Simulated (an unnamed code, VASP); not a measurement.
## MnAl3: VASP beside the unnamed code

```
CELL_PARAMETERS angstrom
0.00000 3.00783 3.00783
3.00783 0.00000 3.00783
3.00783 3.00783 0.00000
ATOMIC_POSITIONS crystal
Al 0.25000 0.25000 0.25000
Al 0.75000 0.75000 0.75000
Al 0.50000 0.50000 0.50000
Mn 0.00000 0.00000 0.00000
```

Alike in both runs: functional PBEsol; k mesh 12 × 12 × 12; occupations gaussian, width 0.1 eV; collinear spin.

The unnamed code relaxed the structure, and its values are those at the end. VASP's run is a single point on that final structure, the one shown.

|  | VASP | unnamed code |
| --- | --- | --- |
| version | VASP 6.6.1 | unnamed code |
| potentials or method | VASP PAW PBE potentials, release 64 (Al, Mn_pv) | scalar-relativistic, plane waves, PAW |
| plane-wave cutoff (eV) | 520 | 420 |
| valence electrons in the cell | 22 | 24 |

VASP gave:

| Quantity | Value |
| --- | --- |
| gap on the k mesh at the Fermi level (eV) | none |
| pressure (GPa) | 0.2 |
| net moment per atom (μB) | 0.35 |
| size of the moment on the site where the two differ most (μB) | 1.37 |

Q: Which values does the unnamed code return?

A: gap on the k mesh at the Fermi level (eV): none; pressure (GPa): 0.0; net moment per atom (μB): 0.35; size of the moment on the site where the two differ most (μB): 1.35.

VASP's potentials were made for PBE, not for PBEsol. Site moments also hang on the region over which each program counts them. A gap of «none» marks a metal or a gap that the smearing closes. VASP's potentials hold 22 valence electrons a cell and the unnamed code's 24, so a difference there can come from the potentials and not from the codes.

Time and hardware:

- unnamed code: 44 s of wall time on 1 thread of an Arm Neoverse V1, started by `dft run input.yaml --threads 1 --pin off --max-ram 2560MiB --backend cpu --events-out ev --progress --plain --runs-dir out`.

Each time is that of a single run on a shared host, so it is rough. The unnamed code's time covers its whole relaxation, of 4 steps. The unnamed code was a development build. These times show the scale of the cost.
